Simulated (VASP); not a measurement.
# HfTe6Mo (R-3) in VASP: single point with PBE

Aim: the single point of HfTe6Mo with PBE.

Program: VASP 6.6.1. These are calculated values, not measurements. Logs are shortened: lines on timing, memory, paths and dates and some standing lists are left out, and cuts for length are marked.

## 1. The cell of the first run

The structure is trigonal, space group R-3 (No. 148). The conventional cell has a = 7.070 Å, b = 7.070 Å, c = 17.108 Å, α = 90.00°, β = 90.00°, γ = 120.00°. Hf (site symmetry -3) has 6 Te at 2.86 Å within 3.8 Å. Within 4.1 Å of Te (site symmetry 1) lie 1 Mo at 2.71 Å and 1 Hf at 2.86 Å and 10 Te at 3.28 to 4.06 Å. Within 3.6 Å of Mo (site symmetry -3) lie 6 Te at 2.71 Å.

The cell was generated, and may not be a known phase.

## 2. Single point, PBE

Input file INCAR:

```
PREC = Accurate ; ENCUT = 500
EDIFF = 1E-6 ; ISMEAR = 0
SIGMA = 0.2 ; LREAL = F
LASPH = T ; NELM = 120
ALGO = Normal ; ISIF = 2
LWAVE = F ; LCHARG = F
GGA = PE ; NBANDS = 40
GGA_COMPAT = F
```

Input file KPOINTS:

```
regular mesh
0
Gamma
  3 3 3
```

Input file POSCAR:

```
HfTe6Mo
1.0
    3.5348810279      2.0408645130      5.7025840898
   -3.5348810279      2.0408645130      5.7025840898
    0.0000000000     -4.0817290260      5.7025840898
Hf Te Mo
1 6 1
Direct
    0.0000000000      0.0000000000      0.0000000000
    0.4324558191      0.7126530963      0.0844697947
    0.0844697947      0.4324558191      0.7126530963
    0.7126530963      0.0844697947      0.4324558191
    0.5675441809      0.2873469037      0.9155302053
    0.9155302053      0.5675441809      0.2873469037
    0.2873469037      0.9155302053      0.5675441809
    0.5000000000      0.5000000000      0.5000000000
```

Potentials or basis: VASP PAW PBE potentials, release 64 (Hf_pv, Te, Mo_sv).

Launch:

```console
cat potpaw_PBE.64/Hf_pv/POTCAR potpaw_PBE.64/Te/POTCAR potpaw_PBE.64/Mo_sv/POTCAR > POTCAR
mpirun -np 1 vasp_std > vasp.out
```

OUTCAR:

```text
PREC = Accurate
   ENCUT = 500
   EDIFF = 1E-6
   ISMEAR = 0
   LREAL = F
   LASPH = T
   NELM = 120
   ISIF = 2
   GGA = PE

 ion  position               nearest neighbor table
   1  0.000  0.000  0.000-   3 2.86   6 2.86   4 2.86   7 2.86   2 2.86   5 2.86
   2  0.432  0.713  0.084-   8 2.71   1 2.86   5 3.28   7 3.65   6 3.65
   3  0.084  0.432  0.713-   8 2.71   1 2.86   6 3.28   5 3.65   7 3.65
   4  0.713  0.084  0.432-   8 2.71   1 2.86   7 3.28   5 3.65   6 3.65
   5  0.568  0.287  0.916-   8 2.71   1 2.86   2 3.28   4 3.65   3 3.65
   6  0.916  0.568  0.287-   8 2.71   1 2.86   3 3.28   2 3.65   4 3.65
   7  0.287  0.916  0.568-   8 2.71   1 2.86   4 3.28   2 3.65   3 3.65
   8  0.500  0.500  0.500-   2 2.71   5 2.71   3 2.71   6 2.71   4 2.71   7 2.71

  LATTYP: Found a trigonal (rhomboedric) cell.
 ALAT       =     7.0128437273
 COS(alpha) =     0.4918507650

  Lattice vectors:

 A1 = (   3.5348810279,   2.0408645130,   5.7025840898)
 A2 = (  -3.5348810279,   2.0408645130,   5.7025840898)
 A3 = (   0.0000000000,  -4.0817290260,   5.7025840898)

Analysis of symmetry for initial positions (statically):
=====================================================================
 Subroutine PRICEL returns:
 Original cell was already a primitive cell.

 Routine SETGRP: Setting up the symmetry group for a
 trigonal (rhombohedral) supercell.

 Subroutine GETGRP returns: Found  6 space group operations
 (whereof  6 operations were pure point group operations)
 out of a pool of 12 trial point group operations.

The static configuration has the point symmetry S_6 .

Analysis of symmetry for dynamics (positions and initial velocities):
=====================================================================
 Subroutine PRICEL returns:
 Original cell was already a primitive cell.

 Routine SETGRP: Setting up the symmetry group for a
 trigonal (rhombohedral) supercell.

 Subroutine GETGRP returns: Found  6 space group operations
 (whereof  6 operations were pure point group operations)
 out of a pool of 12 trial point group operations.

The dynamic configuration has the point symmetry S_6 .

 Subroutine INISYM returns: Found  6 space group operations
 (whereof  6 operations are pure point group operations),
 and found     1 'primitive' translations

----------------------------------------------------------------------------------------

                                     Primitive cell

  volume of cell :     246.8379

  direct lattice vectors                    reciprocal lattice vectors
     3.534881028  2.040864513  5.702584090     0.141447476  0.081664738  0.058453033
    -3.534881028  2.040864513  5.702584090    -0.141447476  0.081664738  0.058453033
     0.000000000 -4.081729026  5.702584090     0.000000000 -0.163329477  0.058453033

  length of vectors
     7.012843727  7.012843727  7.012843727     0.173474134  0.173474134  0.173474134

  position of ions in fractional coordinates (direct lattice)
     0.000000000  0.000000000  0.000000000
     0.432455819  0.712653096  0.084469795
     0.084469795  0.432455819  0.712653096
     0.712653096  0.084469795  0.432455819
     0.567544181  0.287346904  0.915530205
     0.915530205  0.567544181  0.287346904
     0.287346904  0.915530205  0.567544181
     0.500000000  0.500000000  0.500000000

  ion indices of the primitive-cell ions
   primitive index   ion index
                 1           1
                 2           2
                 3           3
                 4           4
                 5           5
                 6           6
                 7           7
                 8           8

----------------------------------------------------------------------------------------

 KPOINTS: regular mesh

Automatic generation of k-mesh.
 Grid dimensions read from file:
 generate k-points for:    3    3    3

 Generating k-lattice:

  Cartesian coordinates                     Fractional coordinates (reciprocal lattice)
     0.047149159  0.027221579  0.019484344     0.333333333  0.000000000  0.000000000
    -0.047149159  0.027221579  0.019484344     0.000000000  0.333333333  0.000000000
     0.000000000 -0.054443159  0.019484344     0.000000000  0.000000000  0.333333333

  Length of vectors
     0.057824711  0.057824711  0.057824711

  Shift w.r.t. Gamma in fractional coordinates (k-lattice)
     0.000000000  0.000000000  0.000000000

 Subroutine IBZKPT returns following result:
 ===========================================

 Found      6 irreducible k-points:

 Following reciprocal coordinates:
            Coordinates               Weight
  0.000000  0.000000  0.000000      1.000000
  0.333333  0.000000  0.000000      6.000000
  0.333333  0.333333  0.000000      6.000000
 -0.333333  0.333333  0.000000      6.000000
  0.333333  0.333333  0.333333      2.000000
 -0.333333  0.333333  0.333333      6.000000
   k-points           NKPTS =      6   k-points in BZ     NKDIM =      6   number of bands    NBANDS=     40
   number of dos      NEDOS =    301   number of ions     NIONS =      8
   total plane-waves  NPLWV = 157464
   dimension x,y,z NGX =    54 NGY =   54 NGZ =   54
   dimension x,y,z NGXF=   108 NGYF=  108 NGZF=  108
   ions per type =               1   6   1
   NGX,Y,Z   is equivalent  to a cutoff of  12.80, 12.80, 12.80 a.u.
   NGXF,Y,Z  is equivalent  to a cutoff of  25.60, 25.60, 25.60 a.u.
 SYSTEM =  unknown system
   PREC   = accura    normal or accurate (medium, high low for compatibility)
   ISTART =      0    job   : 0-new  1-cont  2-samecut
   ICHARG =      2    charge: 1-file 2-atom 10-const
   ISPIN  =      1    spin polarized calculation?
   LNONCOLLINEAR =      F non collinear calculations
   LSORBIT =      F    spin-orbit coupling
   LASPH  =      T    aspherical Exc in radial PAW
   ENCUT  =  500.0 eV  36.75 Ry    6.06 a.u.  12.79 12.79 12.79*2*pi/ulx,y,z
   NELM   =    120;   NELMIN=  2; NELMDL= -5     # of ELM steps
   EDIFF  = 0.1E-05   stopping-criterion for ELM
   LREAL  =      F    real-space projection
   EDIFFG = 0.1E-04   stopping-criterion for IOM
   NSW    =      0    number of steps for IOM
   IBRION =     -1    ionic relax: 0-MD 1-quasi-New 2-CG
   NFREE  =      0    steps in history (QN), initial steepest desc. (CG)
   ISIF   =      2    stress and relaxation
   ISYM   =      2    0-nonsym 1-usesym 2-fastsym
   POTIM  = 0.5000    time-step for ionic-motion
   TEBEG  =    0.0;   TEEND  =   0.0 temperature during run
   PSTRESS=    0.0 pullay stress
   NELECT =      60.0000    total number of electrons
   NUPDOWN=      -1.0000    fix difference up-down
   EMIN   =  10.00;   EMAX   =-10.00  energy-range for DOS
   EFERMI =   0.00;   METHOD = LEGACY
   ISMEAR =     0;   SIGMA  =   0.20  broadening in eV -4-tet -1-fermi 0-gaus
   EFERMI_NEDOS =   21; number of points for ismear=-14 and -15
   IALGO  =     38    algorithm
   IMIX   =      4    mixing-type and parameters
     AMIX     =   0.40;   BMIX     =  1.00
     AMIX_MAG =   1.60;   BMIX_MAG =  1.00
  volume/ion in A,a.u.               =      30.85       208.22
  Fermi-wavevector in a.u.,A,eV,Ry     =   1.021695  1.930724 14.202587  1.043861
  Thomas-Fermi vector in A             =   2.155334
   LORBIT       =      0    0 simple, 1 ext, 2 COOP (PROOUT), +10 PAW based schemes
   GGA     = PE    functional components
   LHFCALC =     F    Hartree Fock is set to
   AEXX    =    0.0000 exact exchange contribution
   IVDW    =     0    specifies the selected vdW correction
   LEPSILON=     F    determine dielectric tensor
   LRPA    =     F    only Hartree local field effects (RPA)
 non-spin polarized calculation
 Gauss-broadening in eV      SIGMA  =   0.20
  energy-cutoff  :      500.00
  volume of cell :      246.84
 maximum number of plane-waves:      6289
 NGX is ok and might be reduce to    54
   NGX = 25   NGY = 25   NGZ = 25

 number of electron      60.0000001 magnetization

 Free energy of the ion-electron system (eV)
  ---------------------------------------------------
  ext. energy  EPLUGINS =         0.00000000
  ---------------------------------------------------
  free energy    TOTEN  =       -40.46838739 eV

  energy without entropy =      -40.32633925  energy(sigma->0) =      -40.39736332

 E-fermi :   5.6395     XC(G=0):  -9.4720

 val. band max:        5.5683916069   @ k =   0.0000   0.0000   0.0000
 cond. band min:       5.6451025975   @ k =   0.3333   0.0000   0.0000
 fundamental gap:      0.0767109906
 Fermi energy:         5.6394902007

 k-point     1 :       0.0000    0.0000    0.0000
  band No.  band energies     occupation
      1     -55.3329      2.00000
      2     -29.4649      2.00000
      3     -29.4649      2.00000
      4     -29.4130      2.00000
      5     -25.6237      2.00000
      6     -25.6160      2.00000
[... 32 lines left out ...]
     39       9.2779      0.00000
     40       9.6822      0.00000

 k-point     2 :       0.3333    0.0000    0.0000
  band No.  band energies     occupation
      1     -55.3329      2.00000
      2     -29.4649      2.00000
      3     -29.4649      2.00000
      4     -29.4130      2.00000
      5     -25.6237      2.00000
      6     -25.6160      2.00000
[... 32 lines left out ...]
     39       8.9432      0.00000
     40       9.9407      0.00000

 k-point     3 :       0.3333    0.3333    0.0000
  band No.  band energies     occupation
      1     -55.3329      2.00000
      2     -29.4649      2.00000
      3     -29.4649      2.00000
      4     -29.4130      2.00000
      5     -25.6237      2.00000
      6     -25.6160      2.00000
[... 32 lines left out ...]
     39       8.9317      0.00000
     40       9.7612      0.00000

 k-point     4 :      -0.3333    0.3333    0.0000
  band No.  band energies     occupation
      1     -55.3329      2.00000
      2     -29.4649      2.00000
      3     -29.4649      2.00000
      4     -29.4130      2.00000
      5     -25.6237      2.00000
      6     -25.6160      2.00000
[... 32 lines left out ...]
     39       8.8969      0.00000
     40       9.9819      0.00000

 k-point     5 :       0.3333    0.3333    0.3333
  band No.  band energies     occupation
      1     -55.3329      2.00000
      2     -29.4649      2.00000
      3     -29.4649      2.00000
      4     -29.4131      2.00000
      5     -25.6237      2.00000
      6     -25.6160      2.00000
[... 32 lines left out ...]
     39       8.8841      0.00000
     40      10.0548      0.00000

 k-point     6 :      -0.3333    0.3333    0.3333
  band No.  band energies     occupation
      1     -55.3329      2.00000
      2     -29.4649      2.00000
      3     -29.4649      2.00000
      4     -29.4131      2.00000
      5     -25.6237      2.00000
      6     -25.6160      2.00000
[... 32 lines left out ...]
     39       9.0143      0.00000
     40       9.7147      0.00000

------------------------ aborting loop because EDIFF is reached ----------------------------------------

  FORCE on cell =-STRESS in cart. coord.  units (eV):
  Direction    XX          YY          ZZ          XY          YZ          ZX
  --------------------------------------------------------------------------------------
  -------------------------------------------------------------------------------------
  Total       -0.3860517     -0.3860517     -0.0686792      0.0000001      0.0000000      0.0000000
  in kB       -2.5057870     -2.5057870     -0.4457833      0.0000005      0.0000000      0.0000000
  external PRESSURE =      -1.8191191 kB  Pullay stress =       0.0000000 kB

 VOLUME and BASIS-vectors are now :
 -----------------------------------------------------------------------------
  energy-cutoff  :      500.00
  volume of cell :      246.84
      direct lattice vectors                 reciprocal lattice vectors
     3.534881028  2.040864513  5.702584090     0.141447476  0.081664738  0.058453033
    -3.534881028  2.040864513  5.702584090    -0.141447476  0.081664738  0.058453033
     0.000000000 -4.081729026  5.702584090     0.000000000 -0.163329477  0.058453033

 POSITION                                       TOTAL-FORCE (eV/Angst)
 -----------------------------------------------------------------------------------
      0.00000      0.00000      0.00000        -0.000000      0.000000     -0.000000
     -0.99046      1.99223      7.01178         0.023617     -0.009080      0.029441
     -1.23009     -1.85388      7.01178        -0.003945      0.024993      0.029441
      2.22055     -0.13835      7.01178        -0.019672     -0.015913      0.029441
      0.99046     -1.99223     10.09598        -0.023617      0.009080     -0.029441
      1.23009      1.85388     10.09598         0.003945     -0.024993     -0.029441
     -2.22055      0.13835     10.09598         0.019672      0.015913     -0.029441
      0.00000      0.00000      8.55388        -0.000000     -0.000000     -0.000000
 -----------------------------------------------------------------------------------
    total drift:                                0.000000      0.000000      0.000000

  FREE ENERGIE OF THE ION-ELECTRON SYSTEM (eV)
  ---------------------------------------------------
  free  energy   TOTEN  =       -40.4683873946 eV

  energy  without entropy=      -40.3263392527  energy(sigma->0) =      -40.39736332
```

Wall time 2.8 min (1 thread of Intel Xeon 8481C, shared host); peak memory 0.42 GiB.

What came out:

| Property | Result |
| --- | --- |
| Free energy | -40.4684 eV |
| Pressure | -0.2 GPa |
| Largest force | 0.039 eV/Å |
| Band gap on the k mesh | zero (bands 30 and 31 overlap by 0.71 eV) |

Forces in eV/Å, atoms in the order of the input:
```
Hf   0.000  0.000  0.000
Te   0.024 -0.009  0.029
Te  -0.004  0.025  0.029
Te  -0.020 -0.016  0.029
Te  -0.024  0.009 -0.029
Te   0.004 -0.025 -0.029
Te   0.020  0.016 -0.029
Mo   0.000  0.000  0.000
```

Stress tensor (GPa, compression positive):
```
-0.25  0.00  0.00
 0.00 -0.25  0.00
 0.00  0.00 -0.04
```

Levels at points of the mesh, in eV from the Fermi level:
| k point | band 27 | band 28 | band 29 | band 30 | band 31 | band 32 |
| --- | --- | --- | --- | --- | --- | --- |
| (0.00, 0.00, 0.00) | -0.08 | -0.07 | -0.07 | 0.45 | 0.45 | 0.68 |

Caveat: the k points lie up to 0.36 Å⁻¹ apart, too coarse for converged energies and pressures of a metal; spin-orbit coupling is left out, which moves the levels of the heavy elements.

The gap in the log of VASP goes by the Fermi energy; the results here count the filled bands.